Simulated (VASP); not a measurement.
# Cr (P3_121) in VASP: relaxation of cell and atoms with r2SCAN

Aim: the relaxation of cell and atoms of Cr with r2SCAN.

Program: VASP 6.6.1. These are calculated values, not measurements. Logs are shortened: lines on timing, memory, paths and dates and some standing lists are left out, and cuts for length are marked.

## 1. The cell of the first run

Symmetry: P3_121, No. 152, trigonal system. Conventional cell: a = 3.441 Å, b = 3.441 Å, c = 3.904 Å, α = 90.00°, β = 90.00°, γ = 120.00°. Within 2.5 Å of Cr (site symmetry 2) lie 2 Cr at 1.87 Å.

## 2. Relaxation of cell and atoms, r2SCAN

Input file POSCAR:

```
Cr
1.0
    3.4412579625      0.0000000000      0.0000000000
   -1.7206289813      2.9802168165      0.0000000000
    0.0000000000      0.0000000000      3.9042223541
Cr
3
Direct
    0.2254000000      0.0000000000      0.3333333333
    0.0000000000      0.2254000000      0.6666666667
    0.7746000000      0.7746000000      0.0000000000
```

Input file INCAR.step1:

```
SYSTEM = Cr
PREC     = Accurate       ! precision mode
ENCUT    = 600            ! plane-wave cutoff, eV
ISMEAR   = 0              ! smearing method
SIGMA    = 0.1            ! smearing width, eV
LREAL    = .False.        ! projectors in reciprocal space
LASPH    = .True.         ! aspherical terms in the spheres
NELM     = 60             ! most SCF steps
GGA      = PE             ! functional
ALGO     = Normal         ! electronic algorithm
EDIFF    = 1E-4           ! SCF threshold, eV
LWAVE    = .True.         ! write WAVECAR
LCHARG   = .False.        ! write CHGCAR
```

Input file INCAR.step2:

```
SYSTEM = Cr
PREC     = Accurate       ! precision mode
ENCUT    = 600            ! plane-wave cutoff, eV
EDIFF    = 1E-7           ! SCF threshold, eV
ISMEAR   = 0              ! smearing method
SIGMA    = 0.1            ! smearing width, eV
LREAL    = .False.        ! projectors in reciprocal space
LASPH    = .True.         ! aspherical terms in the spheres
NELM     = 60             ! most SCF steps
ALGO     = Normal         ! electronic algorithm
ISIF     = 3              ! what is computed and relaxed
LWAVE    = .False.        ! write WAVECAR
LCHARG   = .False.        ! write CHGCAR
METAGGA  = R2SCAN         ! meta-GGA
LMIXTAU  = .True.       
IBRION   = 2              ! ionic algorithm
NSW      = 90             ! ionic steps
EDIFFG   = -0.04          ! ionic threshold
ISTART   = 1
```

Input file KPOINTS:

```
regular mesh
0
Gamma
  6 6 4
  0 0 0
```

Potentials or basis: VASP PAW PBE potentials, release 64 (Cr_pv).

Run with:

```
$ cat potpaw_PBE.64/Cr_pv/POTCAR > POTCAR
$ cp INCAR.step1 INCAR
$ mpirun -np 1 vasp_std > vasp.out
$ cp INCAR.step2 INCAR
$ mpirun -np 1 vasp_std > vasp.out
```

OUTCAR:

```text
SYSTEM = Cr
   PREC = Accurate
   ENCUT = 600
   EDIFF = 1E-7
   ISMEAR = 0
   LREAL = .False.
   LASPH = .True.
   NELM = 60
   ISIF = 3
   METAGGA = R2SCAN
   IBRION = 2
   NSW = 90
   EDIFFG = -0.04
   ISTART = 1

 ion  position               nearest neighbor table
   1  0.225  0.000  0.333-   3 1.87   2 1.87   3 2.71   3 2.71   2 2.71   2 2.71   2 2.93   3 2.93

   2  0.000  0.225  0.667-   3 1.87   1 1.87   3 2.71   3 2.71   1 2.71   1 2.71   1 2.93   3 2.93

   3  0.775  0.775  0.000-   1 1.87   2 1.87   2 2.71   1 2.71   1 2.71   2 2.71   1 2.93   2 2.93

  LATTYP: Found a hexagonal cell.
 ALAT       =     3.4412579625
 C/A-ratio  =     1.1345334749

  Lattice vectors:

 A1 = (   3.4412579625,   0.0000000000,   0.0000000000)
 A2 = (  -1.7206289813,   2.9802168165,   0.0000000000)
 A3 = (   0.0000000000,   0.0000000000,   3.9042223541)

Analysis of symmetry for initial positions (statically):
=====================================================================
 Subroutine PRICEL returns:
 Original cell was already a primitive cell.

 Routine SETGRP: Setting up the symmetry group for a
 hexagonal supercell.

 Subroutine GETGRP returns: Found  6 space group operations
 (whereof  2 operations were pure point group operations)
 out of a pool of 24 trial point group operations.

The static configuration has the point symmetry C_2 .
 The point group associated with its full space group is D_3 .

Analysis of symmetry for dynamics (positions and initial velocities):
=====================================================================
 Subroutine PRICEL returns:
 Original cell was already a primitive cell.

 Routine SETGRP: Setting up the symmetry group for a
 hexagonal supercell.

 Subroutine GETGRP returns: Found  6 space group operations
 (whereof  2 operations were pure point group operations)
 out of a pool of 24 trial point group operations.

The dynamic configuration has the point symmetry C_2 .
 The point group associated with its full space group is D_3 .

 Subroutine INISYM returns: Found  6 space group operations
 (whereof  2 operations are pure point group operations),
 and found     1 'primitive' translations

----------------------------------------------------------------------------------------

                                     Primitive cell

  volume of cell :      40.0405

  direct lattice vectors                    reciprocal lattice vectors
     3.441257962  0.000000000  0.000000000     0.290591409  0.167773028  0.000000000
    -1.720628981  2.980216817  0.000000000     0.000000000  0.335546056  0.000000000
     0.000000000  0.000000000  3.904222354     0.000000000  0.000000000  0.256132953

  length of vectors
     3.441257962  3.441257963  3.904222354     0.335546056  0.335546056  0.256132953

  position of ions in fractional coordinates (direct lattice)
     0.225400000  0.000000000  0.333333333
     0.000000000  0.225400000  0.666666667
     0.774600000  0.774600000  0.000000000

  ion indices of the primitive-cell ions
   primitive index   ion index
                 1           1
                 2           2
                 3           3

----------------------------------------------------------------------------------------

 KPOINTS: regular mesh

Automatic generation of k-mesh.
 Grid dimensions read from file:
 generate k-points for:    6    6    4

 Generating k-lattice:

  Cartesian coordinates                     Fractional coordinates (reciprocal lattice)
     0.048431901  0.027962171  0.000000000     0.166666667  0.000000000  0.000000000
     0.000000000  0.055924343  0.000000000     0.000000000  0.166666667  0.000000000
     0.000000000  0.000000000  0.064033238     0.000000000  0.000000000  0.250000000

  Length of vectors
     0.055924343  0.055924343  0.064033238

  Shift w.r.t. Gamma in fractional coordinates (k-lattice)
     0.000000000  0.000000000  0.000000000

 Subroutine IBZKPT returns following result:
 ===========================================

 Found     24 irreducible k-points:

 Following reciprocal coordinates:
            Coordinates               Weight
  0.000000  0.000000  0.000000      1.000000
  0.166667 -0.000000  0.000000      6.000000
  0.333333  0.000000  0.000000      6.000000
  0.500000  0.000000  0.000000      3.000000
  0.166667  0.166667  0.000000      6.000000
  0.333333  0.166667  0.000000     12.000000
[... 16 lines left out ...]
  0.333333  0.166667  0.500000     12.000000
  0.333333  0.333333  0.500000      2.000000
   k-points           NKPTS =     24   k-points in BZ     NKDIM =     24   number of bands    NBANDS=     22
   number of dos      NEDOS =    301   number of ions     NIONS =      3
   total plane-waves  NPLWV =  25088
   dimension x,y,z NGX =    28 NGY =   28 NGZ =   32
   dimension x,y,z NGXF=    56 NGYF=   56 NGZF=   64
   ions per type =               3
   NGX,Y,Z   is equivalent  to a cutoff of  13.53, 13.53, 13.63 a.u.
   NGXF,Y,Z  is equivalent  to a cutoff of  27.05, 27.05, 27.25 a.u.
 SYSTEM =  Cr
   PREC   = accura    normal or accurate (medium, high low for compatibility)
   ISTART =      1    job   : 0-new  1-cont  2-samecut
   ICHARG =      0    charge: 1-file 2-atom 10-const
   ISPIN  =      1    spin polarized calculation?
   LNONCOLLINEAR =      F non collinear calculations
   LSORBIT =      F    spin-orbit coupling
   LASPH  =      T    aspherical Exc in radial PAW
   ENCUT  =  600.0 eV  44.10 Ry    6.64 a.u.   6.87  6.87  7.80*2*pi/ulx,y,z
   NELM   =     60;   NELMIN=  2; NELMDL=  0     # of ELM steps
   EDIFF  = 0.1E-06   stopping-criterion for ELM
   LREAL  =      F    real-space projection
   EDIFFG = -.4E-01   stopping-criterion for IOM
   NSW    =     90    number of steps for IOM
   IBRION =      2    ionic relax: 0-MD 1-quasi-New 2-CG
   NFREE  =      1    steps in history (QN), initial steepest desc. (CG)
   ISIF   =      3    stress and relaxation
   ISYM   =      2    0-nonsym 1-usesym 2-fastsym
   POTIM  = 0.5000    time-step for ionic-motion
   TEBEG  =    0.0;   TEEND  =   0.0 temperature during run
   PSTRESS=    0.0 pullay stress
   NELECT =      36.0000    total number of electrons
   NUPDOWN=      -1.0000    fix difference up-down
   EMIN   =  10.00;   EMAX   =-10.00  energy-range for DOS
   EFERMI =   0.00;   METHOD = LEGACY
   ISMEAR =     0;   SIGMA  =   0.10  broadening in eV -4-tet -1-fermi 0-gaus
   EFERMI_NEDOS =   21; number of points for ismear=-14 and -15
   IALGO  =     38    algorithm
   IMIX   =      4    mixing-type and parameters
     AMIX     =   0.40;   BMIX     =  1.00
     AMIX_MAG =   1.60;   BMIX_MAG =  1.00
  volume/ion in A,a.u.               =      13.35        90.07
  Fermi-wavevector in a.u.,A,eV,Ry     =   1.580068  2.985896 33.968509  2.496615
  Thomas-Fermi vector in A             =   2.680352
   LORBIT       =      0    0 simple, 1 ext, 2 COOP (PROOUT), +10 PAW based schemes
   METAGGA = R2SCAN    functional components
   LHFCALC =     F    Hartree Fock is set to
   AEXX    =    0.0000 exact exchange contribution
   IVDW    =     0    specifies the selected vdW correction
   LEPSILON=     F    determine dielectric tensor
   LRPA    =     F    only Hartree local field effects (RPA)
 conjugate gradient relaxation of ions
 non-spin polarized calculation
 Gauss-broadening in eV      SIGMA  =   0.10
  energy-cutoff  :      600.00
  volume of cell :       40.04
 maximum number of plane-waves:      1356
   NGX = 13   NGY = 13   NGZ = 15

--------------------------------------- Ionic step        1  -------------------------------------------

 number of electron      36.0000003 magnetization

 Free energy of the ion-electron system (eV)
  ---------------------------------------------------
  ext. energy  EPLUGINS =         0.00000000
  ---------------------------------------------------
  free energy    TOTEN  =       -38.56280170 eV

  energy without entropy =      -38.54513351  energy(sigma->0) =      -38.55396761

------------------------ aborting loop because EDIFF is reached ----------------------------------------

  FORCE on cell =-STRESS in cart. coord.  units (eV):
  Direction    XX          YY          ZZ          XY          YZ          ZX
  --------------------------------------------------------------------------------------
  -------------------------------------------------------------------------------------
  Total        4.6092317      4.6092317      9.0335324     -0.0000000     -0.0000000      0.0000000
  in kB      184.4333624    184.4333624    361.4669174     -0.0000000     -0.0000000      0.0000000
  external PRESSURE =     243.4445474 kB  Pullay stress =       0.0000000 kB
[... 92 lines left out ...]
  FREE ENERGIE OF THE ION-ELECTRON SYSTEM (eV)
  ---------------------------------------------------
  free  energy   TOTEN  =       -39.9229056132 eV

  energy  without entropy=      -39.8982779063  energy(sigma->0) =      -39.91059176

 E-fermi :   9.7793     XC(G=0): -14.2858

 val. band max:        9.7332939996   @ k =   0.3333   0.1667   0.5000
 cond. band min:       9.7941049508   @ k =   0.1667   0.1667   0.5000
 fundamental gap:      0.0608109511
 Fermi energy:         9.7793328942

 k-point     1 :       0.0000    0.0000    0.0000
  band No.  band energies     occupation
      1     -35.5957      2.00000
      2     -35.1982      2.00000
      3     -35.1982      2.00000
      4     -34.8197      2.00000
      5     -34.8196      2.00000
      6     -34.6423      2.00000
[... 574 lines left out ...]
      6     -34.6826      2.00000
[... 14 lines left out ...]
     21      11.1569      0.00000
     22      11.7818      0.00000

[... ionic steps 4 to 19 ...]

--------------------------------------- Ionic step       20  -------------------------------------------

 number of electron      35.9999994 magnetization

------------------------ aborting loop because EDIFF is reached ----------------------------------------

  FORCE on cell =-STRESS in cart. coord.  units (eV):
  Direction    XX          YY          ZZ          XY          YZ          ZX
  --------------------------------------------------------------------------------------
  -------------------------------------------------------------------------------------
  Total       -0.1077242     -0.1077242     -0.2009395      0.0000000     -0.0000000      0.0000000
  in kB       -5.0606855     -5.0606855     -9.4397656      0.0000000     -0.0000000      0.0000000
  external PRESSURE =      -6.5203788 kB  Pullay stress =       0.0000000 kB
[... 59 lines left out ...]
  energy  without entropy=      -44.3320824997  energy(sigma->0) =      -44.33877891

--------------------------------------- Ionic step       22  -------------------------------------------

 number of electron      35.9999997 magnetization

 Free energy of the ion-electron system (eV)
  ---------------------------------------------------
  ext. energy  EPLUGINS =         0.00000000
  ---------------------------------------------------
  free energy    TOTEN  =       -44.34602823 eV

  energy without entropy =      -44.33264557  energy(sigma->0) =      -44.33933690

 E-fermi :  11.1899     XC(G=0): -15.1017

 val. band max:       11.1756061172   @ k =  -0.1667   0.5000   0.2500
 cond. band min:      11.2244621570   @ k =   0.3333   0.0000   0.5000
 fundamental gap:      0.0488560398
 Fermi energy:        11.1898850556

 k-point     1 :       0.0000    0.0000    0.0000
  band No.  band energies     occupation
      1     -33.8057      2.00000
      2     -33.8012      2.00000
      3     -33.8012      2.00000
      4     -33.7967      2.00000
      5     -33.2852      2.00000
      6     -33.2852      2.00000
[... 619 lines left out ...]
  FREE ENERGIE OF THE ION-ELECTRON SYSTEM (eV)
  ---------------------------------------------------
  free  energy   TOTEN  =       -44.3460282311 eV

  energy  without entropy=      -44.3326455695  energy(sigma->0) =      -44.33933690

 reached required accuracy - stopping structural energy minimisation
```

Wall time 20 min (1 thread of Intel Xeon 6975P-C (Granite Rapids), shared host); peak memory 0.19 GiB.

Results:

```yaml
Free_energy: -44.3460 eV
Relaxed_volume: 11.34 Å³/atom
Relaxed_cell: a = 3.958 Å, b = 3.958 Å, c = 2.507 Å, α = 90.00°, β = 90.00°, γ = 120.00°
Space_group_after_relaxing_to_0.05_Å: R-3m (No. 166)
Energy_gained_by_relaxing: 1927.7 meV/atom
Ionic_steps: 22
Pressure_after_relaxing: 0.1 GPa
Largest_force_after_relaxing: 0.035 eV/Å
Band_gap_on_the_k_mesh: zero (band 18 reaches 12.92 eV, above the bottom of band 19 at 10.44 eV)
```

Forces in eV/Å, atoms in the order of the input:
```
Cr   0.035  0.000  0.000
Cr  -0.017  0.030  0.000
Cr  -0.017 -0.030  0.000
```

Step by step:
| step | energy change (eV) | largest force (eV/Å) | pressure (GPa) | volume (Å³) |
| --- | --- | --- | --- | --- |
| 1 | 0.0000 | 6.0618 | 24.34 | 40.04 |
| 2 | -0.4022 | 0.3689 | -33.58 | 52.91 |
| 3 | -1.3601 | 1.4142 | -18.82 | 45.61 |
| 4 | -1.3672 | 1.5271 | -17.46 | 45.27 |
| 5 | -2.4818 | 1.1967 | -5.10 | 38.96 |
| 6 | -2.6853 | 0.6091 | 9.77 | 35.92 |
| 7 | -3.1205 | 0.8929 | 2.81 | 36.52 |
| 8 | -3.1975 | 2.1740 | 2.14 | 36.82 |
| 9 | -3.4750 | 2.4097 | -1.14 | 37.21 |
| 10 | -4.0596 | 2.5972 | -5.76 | 37.73 |
| 11 | -4.4406 | 2.5815 | -5.46 | 37.05 |
| 12 | -5.3819 | 1.9451 | -1.55 | 34.96 |
| 13 | -4.4423 | 2.0027 | 48.82 | 30.49 |
| 14 | -5.6581 | 1.2118 | 3.56 | 33.82 |
| 15 | -5.6922 | 0.6602 | 8.51 | 33.14 |
| 16 | -5.7551 | 0.0320 | -3.92 | 34.56 |
| 17 | -5.7565 | 0.1072 | -2.40 | 34.37 |
| 18 | -5.7762 | 0.0247 | -0.32 | 34.09 |
| 19 | -5.7807 | 0.1237 | 1.26 | 33.88 |
| 20 | -5.7826 | 0.0791 | -0.65 | 34.10 |
| 21 | -5.7827 | 0.0859 | -0.35 | 34.07 |
| 22 | -5.7832 | 0.0350 | 0.07 | 34.02 |

Final structure:
```
CELL_PARAMETERS angstrom
3.95800 0.00000 0.00000
-1.97900 3.42773 0.00000
0.00000 0.00000 2.50736
ATOMIC_POSITIONS crystal
Cr 0.33285 0.00000 0.33333
Cr 0.00000 0.33285 0.66667
Cr 0.66715 0.66715 0.00000
```

Caveat: the k points lie up to 0.63 Å⁻¹ apart in the final cell; the volume moved by over 15 % at a fixed basis, so the end points are rough; the PAW data sets were made with another functional, which shifts forces and pressure a little; the run has no spin polarisation.
